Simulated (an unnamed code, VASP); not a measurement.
# Al2InSb3 in VASP and in the unnamed code

```
Al In Sb
1.0
     2.24666   -3.89133    0.00000
    -6.73999   -3.89133    0.00000
     0.00000    0.00000  -11.02718
Al In Sb
4 2 6
Direct
  0.50000 0.83333 0.58891
  0.00000 0.33333 0.58891
  0.00000 0.66667 0.91177
  0.50000 0.16667 0.91177
  0.00000 0.00000 0.24834
  0.50000 0.50000 0.24834
  0.00000 0.00000 0.98887
  0.50000 0.50000 0.98887
  0.50000 0.83333 0.34546
  0.00000 0.33333 0.34546
  0.00000 0.66667 0.66666
  0.50000 0.16667 0.66666
```

Alike in both runs: task single point; functional PBE; k mesh 4 × 2 × 2; occupations gaussian, width 0.1 eV; no spin polarisation.

|  | VASP | unnamed code |
| --- | --- | --- |
| version | VASP 6.6.1 | unnamed code |
| potentials or method | VASP PAW PBE potentials, release 64 (Al, In_d, Sb) | scalar-relativistic, plane waves, PAW |
| plane-wave cutoff (eV) | 520 | 420 |
| valence electrons in the cell | 68 | 128 |

The unnamed code gave:

```
gap on the k mesh at the Fermi level (eV)                     : 0.44
least direct gap on the mesh (eV)                             : 0.44
pressure (GPa)                                                : 0.0
traceless stress, the component that is largest in VASP (GPa) : -0.25
rms of the force components (eV/Å)                            : 0.015
```

Q: Estimate VASP's values.

A: gap on the k mesh at the Fermi level (eV): 0.44; least direct gap on the mesh (eV): 0.44; pressure (GPa): 0.0; traceless stress, the component that is largest in VASP (GPa): -0.25; rms of the force components (eV/Å): 0.013.

Atom by atom the forces differ by 0.005 eV/Å (rms over components). VASP's potentials hold 68 valence electrons a cell and the unnamed code's 128, so a difference there can come from the potentials and not from the codes.

Spin-orbit coupling is off throughout.

Time and hardware:

- unnamed code: 6.1 s of wall time on 4 threads of an Arm Neoverse V2, started by `dft run input.yaml --threads 4 --pin off --max-ram 8192MiB --backend cpu --events-out ev --progress --plain --runs-dir out`.

Each time is that of a single run on a host shared with other jobs, which can slow it. A time includes anything else that the run computed. The unnamed code was a development build.
